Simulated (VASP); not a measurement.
# WSe2 in VASP: single point with LDA

Aim: the single point of WSe2 with LDA.

Everything below comes from runs of VASP 6.6.1. Logs are shortened: lines on timing, memory, paths and dates and some standing lists are left out, and cuts for length are marked.

**1. The cell of the first run**

The cell holds a slab with vacuum, 3 atoms: a = 3.283 Å, b = 3.283 Å, c = 24.220 Å, α = 90.00°, β = 90.00°, γ = 120.00°.

**2. Single point, LDA**

INCAR

```
SYSTEM = WSe2
PREC     = Accurate       ! precision mode
ENCUT    = 400            ! plane-wave cutoff, eV
EDIFF    = 1E-6           ! SCF threshold, eV
ISMEAR   = 0              ! smearing method
SIGMA    = 0.04           ! smearing width, eV
LREAL    = .FALSE.        ! projectors in reciprocal space
LASPH    = .TRUE.         ! aspherical terms in the spheres
NELM     = 120            ! most SCF steps
ALGO     = Normal         ! electronic algorithm
ISIF     = 2              ! what is computed and relaxed
LWAVE    = .FALSE.        ! write WAVECAR
LCHARG   = .FALSE.        ! write CHGCAR
LDIPOL   = .TRUE.       
IDIPOL   = 3            
DIPOL    = 0.5 0.5 0.380
GGA      = CA             ! functional
NBANDS   = 20             ! bands
GGA_COMPAT= .FALSE.      
NELMDL   = -8
```

KPOINTS

```
regular mesh
0
G
  12 12 1
  0 0 0
```

POSCAR

```
WSe2
1.0
    3.2831599794      0.0000000000      0.0000000000
   -1.6415799897      2.8432999469      0.0000000000
    0.0000000000      0.0000000000     24.2200000000
Se W
2 1
Direct
    0.6666666667      0.3333333333      0.3117841684
    0.6666666667      0.3333333333      0.4483114497
    0.3333333333      0.6666666667      0.3799771032
```

Potentials or basis: VASP PAW LDA potentials, release 64 (Se, W_sv).

Launch:

```console
$ cat potpaw_LDA.64/Se/POTCAR potpaw_LDA.64/W_sv/POTCAR > POTCAR
$ mpirun -np 1 vasp_std > vasp.out
```

OUTCAR:

```text
SYSTEM = WSe2
   PREC = Accurate
   ENCUT = 400
   EDIFF = 1E-6
   ISMEAR = 0
   LREAL = .FALSE.
   LASPH = .TRUE.
   NELM = 120
   ISIF = 2
   GGA = CA
   NELMDL = -8

 ion  position               nearest neighbor table
   1  0.667  0.333  0.312-   3 2.51   3 2.51   3 2.51
   2  0.667  0.333  0.448-   3 2.52   3 2.52   3 2.52
   3  0.333  0.667  0.380-   1 2.51   1 2.51   1 2.51   2 2.52   2 2.52   2 2.52

  LATTYP: Found a hexagonal cell.
 ALAT       =     3.2831599794
 C/A-ratio  =     7.3770392402

  Lattice vectors:

 A1 = (   3.2831599794,   0.0000000000,   0.0000000000)
 A2 = (  -1.6415799897,   2.8432999469,   0.0000000000)
 A3 = (   0.0000000000,   0.0000000000,  24.2200000000)

Analysis of symmetry for initial positions (statically):
=====================================================================
 Subroutine PRICEL returns:
 Original cell was already a primitive cell.

 Routine SETGRP: Setting up the symmetry group for a
 hexagonal supercell.

 Subroutine GETGRP returns: Found  6 space group operations
 (whereof  6 operations were pure point group operations)
 out of a pool of 24 trial point group operations.

The static configuration has the point symmetry C_3v.

Analysis of symmetry for dynamics (positions and initial velocities):
=====================================================================
 Subroutine PRICEL returns:
 Original cell was already a primitive cell.

 Routine SETGRP: Setting up the symmetry group for a
 hexagonal supercell.

 Subroutine GETGRP returns: Found  6 space group operations
 (whereof  6 operations were pure point group operations)
 out of a pool of 24 trial point group operations.

The dynamic configuration has the point symmetry C_3v.

 Subroutine INISYM returns: Found  6 space group operations
 (whereof  6 operations are pure point group operations),
 and found     1 'primitive' translations

----------------------------------------------------------------------------------------

                                     Primitive cell

  volume of cell :     226.0939

  direct lattice vectors                    reciprocal lattice vectors
     3.283159979  0.000000000  0.000000000     0.304584609  0.175852006  0.000000000
    -1.641579990  2.843299947  0.000000000     0.000000000  0.351704012  0.000000000
     0.000000000  0.000000000 24.220000000     0.000000000  0.000000000  0.041288192

  length of vectors
     3.283159979  3.283159979 24.220000000     0.351704012  0.351704012  0.041288192

  position of ions in fractional coordinates (direct lattice)
     0.666666667  0.333333333  0.311784168
     0.666666667  0.333333333  0.448311450
     0.333333333  0.666666667  0.379977103

  ion indices of the primitive-cell ions
   primitive index   ion index
                 1           1
                 2           2
                 3           3

----------------------------------------------------------------------------------------

 KPOINTS: regular mesh

Automatic generation of k-mesh.
 Grid dimensions read from file:
 generate k-points for:   12   12    1

 Generating k-lattice:

  Cartesian coordinates                     Fractional coordinates (reciprocal lattice)
     0.025382051  0.014654334  0.000000000     0.083333333 -0.000000000  0.000000000
     0.000000000  0.029308668  0.000000000     0.000000000  0.083333333  0.000000000
     0.000000000  0.000000000  0.041288192     0.000000000  0.000000000  1.000000000

  Length of vectors
     0.029308668  0.029308668  0.041288192

  Shift w.r.t. Gamma in fractional coordinates (k-lattice)
     0.000000000  0.000000000  0.000000000

 Subroutine IBZKPT returns following result:
 ===========================================

 Found     19 irreducible k-points:

 Following reciprocal coordinates:
            Coordinates               Weight
  0.000000  0.000000  0.000000      1.000000
  0.083333  0.000000  0.000000      6.000000
  0.166667  0.000000  0.000000      6.000000
  0.250000  0.000000  0.000000      6.000000
  0.333333  0.000000  0.000000      6.000000
  0.416667  0.000000  0.000000      6.000000
[... 11 lines left out ...]
  0.333333  0.250000  0.000000     12.000000
  0.333333  0.333333  0.000000      2.000000
   k-points           NKPTS =     19   k-points in BZ     NKDIM =     19   number of bands    NBANDS=     20
   number of dos      NEDOS =    301   number of ions     NIONS =      3
   total plane-waves  NPLWV =  92160
   dimension x,y,z NGX =    24 NGY =   24 NGZ =  160
   dimension x,y,z NGXF=    48 NGYF=   48 NGZF=  320
   ions per type =               2   1
   NGX,Y,Z   is equivalent  to a cutoff of  12.15, 12.15, 10.98 a.u.
   NGXF,Y,Z  is equivalent  to a cutoff of  24.31, 24.31, 21.96 a.u.
 SYSTEM =  WSe2
   PREC   = accura    normal or accurate (medium, high low for compatibility)
   ISTART =      0    job   : 0-new  1-cont  2-samecut
   ICHARG =      2    charge: 1-file 2-atom 10-const
   ISPIN  =      1    spin polarized calculation?
   LNONCOLLINEAR =      F non collinear calculations
   LSORBIT =      F    spin-orbit coupling
   LASPH  =      T    aspherical Exc in radial PAW
   ENCUT  =  400.0 eV  29.40 Ry    5.42 a.u.   5.35  5.35 39.50*2*pi/ulx,y,z
   NELM   =    120;   NELMIN=  2; NELMDL= -8     # of ELM steps
   EDIFF  = 0.1E-05   stopping-criterion for ELM
   LREAL  =      F    real-space projection
   EDIFFG = 0.1E-04   stopping-criterion for IOM
   NSW    =      0    number of steps for IOM
   IBRION =     -1    ionic relax: 0-MD 1-quasi-New 2-CG
   NFREE  =      0    steps in history (QN), initial steepest desc. (CG)
   ISIF   =      2    stress and relaxation
   ISYM   =      2    0-nonsym 1-usesym 2-fastsym
   POTIM  = 0.5000    time-step for ionic-motion
   TEBEG  =    0.0;   TEEND  =   0.0 temperature during run
   PSTRESS=    0.0 pullay stress
   NELECT =      26.0000    total number of electrons
   NUPDOWN=      -1.0000    fix difference up-down
   EMIN   =  10.00;   EMAX   =-10.00  energy-range for DOS
   EFERMI =   0.00;   METHOD = LEGACY
   ISMEAR =     0;   SIGMA  =   0.04  broadening in eV -4-tet -1-fermi 0-gaus
   EFERMI_NEDOS =   21; number of points for ismear=-14 and -15
   IALGO  =     38    algorithm
   IMIX   =      4    mixing-type and parameters
     AMIX     =   0.40;   BMIX     =  1.00
     AMIX_MAG =   1.60;   BMIX_MAG =  1.00
  volume/ion in A,a.u.               =      75.36       508.59
  Fermi-wavevector in a.u.,A,eV,Ry     =   0.796104  1.504418  8.623116  0.633781
  Thomas-Fermi vector in A             =   1.902562
   LORBIT       =      0    0 simple, 1 ext, 2 COOP (PROOUT), +10 PAW based schemes
   GGA     = CA    functional components
   LHFCALC =     F    Hartree Fock is set to
   AEXX    =    0.0000 exact exchange contribution
   IVDW    =     0    specifies the selected vdW correction
   LEPSILON=     F    determine dielectric tensor
   LRPA    =     F    only Hartree local field effects (RPA)
 non-spin polarized calculation
 Gauss-broadening in eV      SIGMA  =   0.04
  energy-cutoff  :      400.00
  volume of cell :      226.09
 maximum number of plane-waves:      4171
 NGX is ok and might be reduce to    24
   NGX = 11   NGY = 11   NGZ = 79

 dipolmoment           0.000000      0.000000      0.000018 electrons x Angstroem

 number of electron      25.9999998 magnetization

 dipolmoment           0.000000      0.000000     -0.000173 electrons x Angstroem

 Free energy of the ion-electron system (eV)
  ---------------------------------------------------
  ext. energy  EPLUGINS =         0.00000000
  ---------------------------------------------------
  free energy    TOTEN  =       -24.11619326 eV

  energy without entropy =      -24.11619326  energy(sigma->0) =      -24.11619326

 E-fermi :  -2.1618     XC(G=0):  -3.3881

 val. band max:       -2.3745336864   @ k =   0.3333   0.3333   0.0000
 cond. band min:      -0.7705583724   @ k =   0.3333   0.3333   0.0000
 fundamental gap:      1.6039753140
 Fermi energy:        -2.1618458007

 k-point     1 :       0.0000    0.0000    0.0000
  band No.  band energies     occupation
      1     -75.8879      2.00000
      2     -40.4104      2.00000
      3     -40.2698      2.00000
      4     -40.2698      2.00000
      5     -17.2328      2.00000
      6     -15.8887      2.00000
[... 12 lines left out ...]
     19       2.6622      0.00000
     20       3.0207      0.00000

 k-point     2 :       0.0833    0.0000    0.0000
  band No.  band energies     occupation
      1     -75.8872      2.00000
      2     -40.4072      2.00000
      3     -40.2866      2.00000
      4     -40.2737      2.00000
      5     -17.1261      2.00000
      6     -15.8378      2.00000
[... 12 lines left out ...]
     19       2.8019      0.00000
     20       3.2495      0.00000

 k-point     3 :       0.1667    0.0000    0.0000
  band No.  band energies     occupation
      1     -75.8851      2.00000
      2     -40.3983      2.00000
      3     -40.3322      2.00000
      4     -40.2844      2.00000
      5     -16.8203      2.00000
      6     -15.6921      2.00000
[... 12 lines left out ...]
     19       3.1917      0.00000
     20       3.7036      0.00000

 k-point     4 :       0.2500    0.0000    0.0000
  band No.  band energies     occupation
      1     -75.8823      2.00000
      2     -40.3939      2.00000
      3     -40.3861      2.00000
      4     -40.2989      2.00000
      5     -16.3607      2.00000
      6     -15.4757      2.00000
[... 314 lines left out ...]
 k-point    18 :       0.3333    0.2500    0.0000
  band No.  band energies     occupation
      1     -75.8757      2.00000
      2     -40.4732      2.00000
      3     -40.3987      2.00000
      4     -40.3573      2.00000
      5     -14.9838      2.00000
      6     -14.8310      2.00000
[... 12 lines left out ...]
     19       4.8397      0.00000
     20       6.0822      0.00000

 k-point    19 :       0.3333    0.3333    0.0000
  band No.  band energies     occupation
      1     -75.8754      2.00000
      2     -40.4546      2.00000
      3     -40.4276      2.00000
      4     -40.3557      2.00000
      5     -14.8935      2.00000
      6     -14.7845      2.00000
[... 12 lines left out ...]
     19       4.1605      0.00000
     20       6.3115      0.00000

------------------------ aborting loop because EDIFF is reached ----------------------------------------

 vacuum level on the upper side and lower side of the slab       (xc-potential included)        -0.010        -0.007

  FORCE on cell =-STRESS in cart. coord.  units (eV):
  Direction    XX          YY          ZZ          XY          YZ          ZX
  --------------------------------------------------------------------------------------
  -------------------------------------------------------------------------------------
  Total       -0.7836014     -0.7836014      0.1772632     -0.0000000      0.0000000      0.0000000
  in kB       -5.5528626     -5.5528626      1.2561463     -0.0000000      0.0000000      0.0000000
  external PRESSURE =      -3.2831930 kB  Pullay stress =       0.0000000 kB

 VOLUME and BASIS-vectors are now :
 -----------------------------------------------------------------------------
  energy-cutoff  :      400.00
  volume of cell :      226.09
      direct lattice vectors                 reciprocal lattice vectors
     3.283159979  0.000000000  0.000000000     0.304584609  0.175852006  0.000000000
    -1.641579990  2.843299947  0.000000000     0.000000000  0.351704012  0.000000000
     0.000000000  0.000000000 24.220000000     0.000000000  0.000000000  0.041288192

 POSITION                                       TOTAL-FORCE (eV/Angst)
 -----------------------------------------------------------------------------------
      1.64158      0.94777      7.55141         0.000000      0.000000     -0.087384
      1.64158      0.94777     10.85810        -0.000000     -0.000000      0.035866
     -0.00000      1.89553      9.20305        -0.000000      0.000000      0.051518
 -----------------------------------------------------------------------------------
    total drift:                               -0.000000      0.000000     -0.000130

  FREE ENERGIE OF THE ION-ELECTRON SYSTEM (eV)
  ---------------------------------------------------
  free  energy   TOTEN  =       -24.1161932623 eV

  energy  without entropy=      -24.1161932623  energy(sigma->0) =      -24.11619326

 vacuum level on the upper side and lower side of the slab         2.990         2.997
```

Run time: 85 s. Hardware: 1 thread of Intel Xeon 8481C, shared host; peak memory 0.25 GiB.

What came out:

```
Free energy            : -24.1162 eV
Largest force          : 0.087 eV/Å
Band gap on the k mesh : 1.60 eV
```

Forces in eV/Å, atoms in the order of the input:
```
Se   0.000  0.000 -0.087
Se   0.000  0.000  0.036
W    0.000  0.000  0.052
```

Caveat: spin-orbit coupling is left out, which moves the levels of the heavy elements.
